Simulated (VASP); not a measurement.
# WC (P-6m2) in VASP: single point with r2SCAN+rVV10

Aim: the single point of WC with r2SCAN+rVV10.

Everything below comes from runs of VASP 6.6.1. Logs are shortened: lines on timing, memory, paths and dates and some standing lists are left out, and cuts for length are marked.

## (1) The cell of the first run

Symmetry: P-6m2, No. 187, hexagonal system. The conventional cell has a = 2.907 Å, b = 2.907 Å, c = 2.833 Å, α = 90.00°, β = 90.00°, γ = 120.00°. Within 3.0 Å of W (site symmetry -6m2) lie 6 C at 2.20 Å and 8 W at 2.83 to 2.91 Å. Within 3.0 Å of C (site symmetry -6m2) lie 6 W at 2.20 Å and 8 C at 2.83 to 2.91 Å.

## (2) Single point, r2SCAN+rVV10

The input, POSCAR:

```
WC
1.0
    2.9068629651      0.0000000000      0.0000000000
   -1.4534314826      2.5174171731      0.0000000000
    0.0000000000      0.0000000000      2.8334741842
W C
1 1
Direct
    0.0000000000      0.0000000000      0.0000000000
    0.3333333333      0.6666666667      0.5000000000
```

The input, INCAR.step1:

```
PREC = Accurate
ENCUT = 660
ISMEAR = 0
SIGMA = 0.1
LREAL = F
LASPH = T
NELM = 120
NBANDS = 16
GGA = PE
ALGO = Normal
EDIFF = 1E-5
LWAVE = T
LCHARG = F
GGA_COMPAT = F
```

The input, INCAR.step2:

```
PREC = Accurate
ENCUT = 660
EDIFF = 1E-6
ISMEAR = 0
SIGMA = 0.1
LREAL = F
LASPH = T
NELM = 120
ALGO = Normal
ISIF = 2
LWAVE = F
LCHARG = F
METAGGA = R2SCAN
LMIXTAU = T
LUSE_VDW = T
IVDW_NL = 2
BPARAM = 11.95
CPARAM = 0.0093
NBANDS = 16
ISTART = 1
GGA_COMPAT = F
```

The input, KPOINTS:

```
Automatic mesh
0
Gamma
  18 18 14
```

Potentials or basis: VASP PAW PBE potentials, release 64 (W_sv, C).

Started as:

```console
> cat potpaw_PBE.64/W_sv/POTCAR potpaw_PBE.64/C/POTCAR > POTCAR
> cp INCAR.step1 INCAR
> mpirun -np 1 vasp_std > vasp.out
> cp INCAR.step2 INCAR
> mpirun -np 1 vasp_std > vasp.out
```

OUTCAR:

```text
PREC = Accurate
   ENCUT = 660
   EDIFF = 1E-6
   ISMEAR = 0
   LREAL = F
   LASPH = T
   NELM = 120
   ISIF = 2
   METAGGA = R2SCAN
   IVDW_NL = 2
   BPARAM = 11.95
   ISTART = 1

 ion  position               nearest neighbor table
   1  0.000  0.000  0.000-   2 2.20   2 2.20   2 2.20   2 2.20   2 2.20   2 2.20
   2  0.333  0.667  0.500-   1 2.20   1 2.20   1 2.20   1 2.20   1 2.20   1 2.20

  LATTYP: Found a hexagonal cell.
 ALAT       =     2.9068629651
 C/A-ratio  =     0.9747532712

  Lattice vectors:

 A1 = (   2.9068629651,   0.0000000000,   0.0000000000)
 A2 = (  -1.4534314826,   2.5174171731,   0.0000000000)
 A3 = (   0.0000000000,   0.0000000000,   2.8334741842)

Analysis of symmetry for initial positions (statically):
=====================================================================
 Subroutine PRICEL returns:
 Original cell was already a primitive cell.

 Routine SETGRP: Setting up the symmetry group for a
 hexagonal supercell.

 Subroutine GETGRP returns: Found 12 space group operations
 (whereof 12 operations were pure point group operations)
 out of a pool of 24 trial point group operations.

The static configuration has the point symmetry D_3h.

Analysis of symmetry for dynamics (positions and initial velocities):
=====================================================================
 Subroutine PRICEL returns:
 Original cell was already a primitive cell.

 Routine SETGRP: Setting up the symmetry group for a
 hexagonal supercell.

 Subroutine GETGRP returns: Found 12 space group operations
 (whereof 12 operations were pure point group operations)
 out of a pool of 24 trial point group operations.

The dynamic configuration has the point symmetry D_3h.

 Subroutine INISYM returns: Found 12 space group operations
 (whereof 12 operations are pure point group operations),
 and found     1 'primitive' translations

----------------------------------------------------------------------------------------

                                     Primitive cell

  volume of cell :      20.7348

  direct lattice vectors                    reciprocal lattice vectors
     2.906862965  0.000000000  0.000000000     0.344013465  0.198616266  0.000000000
    -1.453431483  2.517417173  0.000000000     0.000000000  0.397232533  0.000000000
     0.000000000  0.000000000  2.833474184     0.000000000  0.000000000  0.352923632

  length of vectors
     2.906862965  2.906862965  2.833474184     0.397232533  0.397232533  0.352923632

  position of ions in fractional coordinates (direct lattice)
     0.000000000  0.000000000  0.000000000
     0.333333333  0.666666667  0.500000000

  ion indices of the primitive-cell ions
   primitive index   ion index
                 1           1
                 2           2

----------------------------------------------------------------------------------------

 KPOINTS: Automatic mesh

Automatic generation of k-mesh.
 Grid dimensions read from file:
 generate k-points for:   18   18   14

 Generating k-lattice:

  Cartesian coordinates                     Fractional coordinates (reciprocal lattice)
     0.019111859  0.011034237  0.000000000     0.055555556  0.000000000  0.000000000
     0.000000000  0.022068474  0.000000000     0.000000000  0.055555556  0.000000000
     0.000000000  0.000000000  0.025208831     0.000000000  0.000000000  0.071428571

  Length of vectors
     0.022068474  0.022068474  0.025208831

  Shift w.r.t. Gamma in fractional coordinates (k-lattice)
     0.000000000  0.000000000  0.000000000

 Subroutine IBZKPT returns following result:
 ===========================================

 Found    296 irreducible k-points:

 Following reciprocal coordinates:
            Coordinates               Weight
  0.000000  0.000000  0.000000      1.000000
  0.055556  0.000000  0.000000      6.000000
  0.111111  0.000000  0.000000      6.000000
  0.166667  0.000000  0.000000      6.000000
  0.222222  0.000000  0.000000      6.000000
  0.277778  0.000000  0.000000      6.000000
[... 16 lines left out ...]
  0.333333  0.111111  0.000000     12.000000
  0.388889  0.111111  0.000000     12.000000
 [... further k-points ...]
   k-points           NKPTS =    296   k-points in BZ     NKDIM =    296   number of bands    NBANDS=     16
   number of dos      NEDOS =    301   number of ions     NIONS =      2
   total plane-waves  NPLWV =  13824
   dimension x,y,z NGX =    24 NGY =   24 NGZ =   24
   dimension x,y,z NGXF=    48 NGYF=   48 NGZF=   48
   ions per type =               1   1
   NGX,Y,Z   is equivalent  to a cutoff of  13.73, 13.73, 14.08 a.u.
   NGXF,Y,Z  is equivalent  to a cutoff of  27.45, 27.45, 28.16 a.u.
 SYSTEM =  unknown system
   PREC   = accura    normal or accurate (medium, high low for compatibility)
   ISTART =      1    job   : 0-new  1-cont  2-samecut
   ICHARG =      0    charge: 1-file 2-atom 10-const
   ISPIN  =      1    spin polarized calculation?
   LNONCOLLINEAR =      F non collinear calculations
   LSORBIT =      F    spin-orbit coupling
   LASPH  =      T    aspherical Exc in radial PAW
   ENCUT  =  660.0 eV  48.51 Ry    6.96 a.u.   6.09  6.09  5.94*2*pi/ulx,y,z
   NELM   =    120;   NELMIN=  2; NELMDL=  0     # of ELM steps
   EDIFF  = 0.1E-05   stopping-criterion for ELM
   LREAL  =      F    real-space projection
   EDIFFG = 0.1E-04   stopping-criterion for IOM
   NSW    =      0    number of steps for IOM
   IBRION =     -1    ionic relax: 0-MD 1-quasi-New 2-CG
   NFREE  =      0    steps in history (QN), initial steepest desc. (CG)
   ISIF   =      2    stress and relaxation
   ISYM   =      2    0-nonsym 1-usesym 2-fastsym
   POTIM  = 0.5000    time-step for ionic-motion
   TEBEG  =    0.0;   TEEND  =   0.0 temperature during run
   PSTRESS=    0.0 pullay stress
   NELECT =      18.0000    total number of electrons
   NUPDOWN=      -1.0000    fix difference up-down
   EMIN   =  10.00;   EMAX   =-10.00  energy-range for DOS
   EFERMI =   0.00;   METHOD = LEGACY
   ISMEAR =     0;   SIGMA  =   0.10  broadening in eV -4-tet -1-fermi 0-gaus
   EFERMI_NEDOS =   21; number of points for ismear=-14 and -15
   IALGO  =     38    algorithm
   IMIX   =      4    mixing-type and parameters
     AMIX     =   0.40;   BMIX     =  1.00
     AMIX_MAG =   1.60;   BMIX_MAG =  1.00
  volume/ion in A,a.u.               =      10.37        69.96
  Fermi-wavevector in a.u.,A,eV,Ry     =   1.561706  2.951197 33.183605  2.438926
  Thomas-Fermi vector in A             =   2.664732
   LORBIT       =      0    0 simple, 1 ext, 2 COOP (PROOUT), +10 PAW based schemes
   METAGGA = R2SCAN    functional components
   LHFCALC =     F    Hartree Fock is set to
   AEXX    =    0.0000 exact exchange contribution
   IVDW_NL    =     2    kernel type
   BPARAM     =11.9500
   IVDW    =     0    specifies the selected vdW correction
   LEPSILON=     F    determine dielectric tensor
   LRPA    =     F    only Hartree local field effects (RPA)
 non-spin polarized calculation
 Gauss-broadening in eV      SIGMA  =   0.10
  energy-cutoff  :      660.00
  volume of cell :       20.73
 maximum number of plane-waves:       819
   NGX = 13   NGY = 13   NGZ = 11

 number of electron      18.0000001 magnetization

 Free energy of the ion-electron system (eV)
  ---------------------------------------------------
  ext. energy  EPLUGINS =         0.00000000
  ---------------------------------------------------
  free energy    TOTEN  =       -61.38242707 eV

  energy without entropy =      -61.38102375  energy(sigma->0) =      -61.38172541

 E-fermi :  10.9515     XC(G=0): -14.9953

 val. band max:       10.9341435122   @ k =   0.0556   0.0000   0.2857
 cond. band min:      10.9594439232   @ k =   0.0556   0.0000   0.2143
 fundamental gap:      0.0253004110
 Fermi energy:        10.9514505983

 k-point     1 :       0.0000    0.0000    0.0000
  band No.  band energies     occupation
      1     -64.9570      2.00000
      2     -28.2627      2.00000
      3     -28.1589      2.00000
      4     -28.1589      2.00000
      5      -4.2874      2.00000
      6       6.4690      2.00000
[... 8 lines left out ...]
     15      26.2275      0.00000
     16      28.5430      0.00000

 k-point     2 :       0.0556    0.0000    0.0000
  band No.  band energies     occupation
      1     -64.9550      2.00000
      2     -28.2592      2.00000
      3     -28.1866      2.00000
      4     -28.1652      2.00000
      5      -4.2033      2.00000
      6       6.5039      2.00000
[... 8 lines left out ...]
     15      26.0189      0.00000
     16      28.7257      0.00000

 k-point     3 :       0.1111    0.0000    0.0000
  band No.  band energies     occupation
      1     -64.9493      2.00000
      2     -28.2656      2.00000
      3     -28.2490      2.00000
      4     -28.1830      2.00000
      5      -3.9575      2.00000
      6       6.4821      2.00000
[... 8 lines left out ...]
     15      25.6828      0.00000
     16      29.2518      0.00000

 k-point     4 :       0.1667    0.0000    0.0000
  band No.  band energies     occupation
      1     -64.9406      2.00000
      2     -28.3850      2.00000
      3     -28.2333      2.00000
      4     -28.2102      2.00000
      5      -3.5697      2.00000
      6       6.0828      2.00000
[... 8 lines left out ...]
     15      25.5119      0.00000
     16      30.0624      0.00000

 k-point     5 :       0.2222    0.0000    0.0000
  band No.  band energies     occupation
      1     -64.9299      2.00000
      2     -28.5288      2.00000
      3     -28.2433      2.00000
      4     -28.2140      2.00000
      5      -3.0708      2.00000
      6       5.4996      2.00000
[... 8 lines left out ...]
     15      25.6680      0.00000
     16      30.3146      0.00000

 k-point     6 :       0.2778    0.0000    0.0000
  band No.  band energies     occupation
      1     -64.9185      2.00000
      2     -28.6787      2.00000
      3     -28.2784      2.00000
      4     -28.1933      2.00000
      5      -2.5028      2.00000
      6       4.9170      2.00000
[... 8 lines left out ...]
     15      26.2451      0.00000
     16      29.6545      0.00000

 k-point     7 :       0.3333    0.0000    0.0000
  band No.  band energies     occupation
      1     -64.9078      2.00000
      2     -28.8169      2.00000
      3     -28.3111      2.00000
      4     -28.1739      2.00000
      5      -1.9196      2.00000
      6       4.4018      2.00000
[... 8 lines left out ...]
     15      26.8511      0.00000
     16      28.5332      0.00000

 k-point     8 :       0.3889    0.0000    0.0000
  band No.  band energies     occupation
      1     -64.8991      2.00000
      2     -28.9276      2.00000
      3     -28.3376      2.00000
      4     -28.1580      2.00000
      5      -1.3920      2.00000
      6       3.9905      2.00000
[... 8 lines left out ...]
     15      26.0397      0.00000
     16      28.9932      0.00000

 k-point     9 :       0.4444    0.0000    0.0000
  band No.  band energies     occupation
      1     -64.8934      2.00000
      2     -28.9990      2.00000
      3     -28.3548      2.00000
      4     -28.1476      2.00000
      5      -1.0102      2.00000
      6       3.7170      2.00000
[... 8 lines left out ...]
     15      25.0352      0.00000
     16      29.8656      0.00000
[... 172 lines left out ...]
 k-point    19 :       0.1111    0.1111    0.0000
  band No.  band energies     occupation
      1     -64.9358      2.00000
      2     -28.4408      2.00000
      3     -28.2349      2.00000
      4     -28.2246      2.00000
      5      -3.3465      2.00000
      6       5.8466      2.00000
[... 8 lines left out ...]
     15      25.5441      0.00000
     16      30.1374      0.00000

 k-point    20 :       0.1667    0.1111    0.0000
  band No.  band energies     occupation
      1     -64.9258      2.00000
      2     -28.5649      2.00000
      3     -28.2765      2.00000
      4     -28.2064      2.00000
      5      -2.8621      2.00000
      6       5.3356      2.00000
[... 8 lines left out ...]
     15      25.7868      0.00000
     16      30.1687      0.00000

 k-point    21 :       0.2222    0.1111    0.0000
  band No.  band energies     occupation
      1     -64.9151      2.00000
      2     -28.6939      2.00000
      3     -28.3212      2.00000
      4     -28.1870      2.00000
      5      -2.3074      2.00000
      6       4.8298      2.00000
[... 8 lines left out ...]
     15      26.3717      0.00000
     16      29.4629      0.00000

 k-point    22 :       0.2778    0.1111    0.0000
  band No.  band energies     occupation
      1     -64.9050      2.00000
      2     -28.8130      2.00000
      3     -28.3631      2.00000
      4     -28.1687      2.00000
      5      -1.7352      2.00000
      6       4.3819      2.00000
[... 8 lines left out ...]
     15      27.0558      0.00000
     16      28.4286      0.00000

 k-point    23 :       0.3333    0.1111    0.0000
  band No.  band energies     occupation
      1     -64.8968      2.00000
      2     -28.9086      2.00000
      3     -28.3972      2.00000
      4     -28.1538      2.00000
      5      -1.2159      2.00000
      6       4.0260      2.00000
[... 8 lines left out ...]
     15      26.5205      0.00000
     16      28.7683      0.00000

 k-point    24 :       0.3889    0.1111    0.0000
  band No.  band energies     occupation
      1     -64.8914      2.00000
      2     -28.9703      2.00000
      3     -28.4194      2.00000
      4     -28.1440      2.00000
      5      -0.8399      2.00000
      6       3.7912      2.00000
[... 8 lines left out ...]
     15      25.6575      0.00000
     16      29.5040      0.00000

 [... further k-points ...]
[... 5 lines left out ...]
  --------------------------------------------------------------------------------------
  -------------------------------------------------------------------------------------
  Total        0.2731143      0.2731143      0.3109332     -0.0000000      0.0000000      0.0000000
  in kB       21.1035759     21.1035759     24.0258488     -0.0000000      0.0000000      0.0000000
  external PRESSURE =      22.0776668 kB  Pullay stress =       0.0000000 kB

 VOLUME and BASIS-vectors are now :
 -----------------------------------------------------------------------------
  energy-cutoff  :      660.00
  volume of cell :       20.73
      direct lattice vectors                 reciprocal lattice vectors
     2.906862965  0.000000000  0.000000000     0.344013465  0.198616266  0.000000000
    -1.453431483  2.517417173  0.000000000     0.000000000  0.397232533  0.000000000
     0.000000000  0.000000000  2.833474184     0.000000000  0.000000000  0.352923632

 POSITION                                       TOTAL-FORCE (eV/Angst)
 -----------------------------------------------------------------------------------
      0.00000      0.00000      0.00000         0.000000     -0.000000      0.000000
     -0.00000      1.67828      1.41674         0.000000      0.000000      0.000000
 -----------------------------------------------------------------------------------
    total drift:                               -0.000000      0.000000     -0.000000

  FREE ENERGIE OF THE ION-ELECTRON SYSTEM (eV)
  ---------------------------------------------------
  free  energy   TOTEN  =       -61.3824270659 eV

  energy  without entropy=      -61.3810237456  energy(sigma->0) =      -61.38172541
```

Wall time 4.5 min (1 thread of Intel Xeon 8481C, shared host); peak memory 0.33 GiB.

What came out:

```yaml
Free_energy: -61.3824 eV
Pressure: 2.2 GPa
Band_gap_on_the_k_mesh: zero (bands 9 and 10 overlap by 1.32 eV)
```

Stress tensor (GPa, compression positive):
```
2.11 0.00 0.00
0.00 2.11 0.00
0.00 0.00 2.40
```

Caveat: the PAW data sets were made with another functional, which shifts forces and pressure a little; spin-orbit coupling is left out, which moves the levels of the heavy elements.

The gap in the log of VASP goes by the Fermi energy; the results here count the filled bands.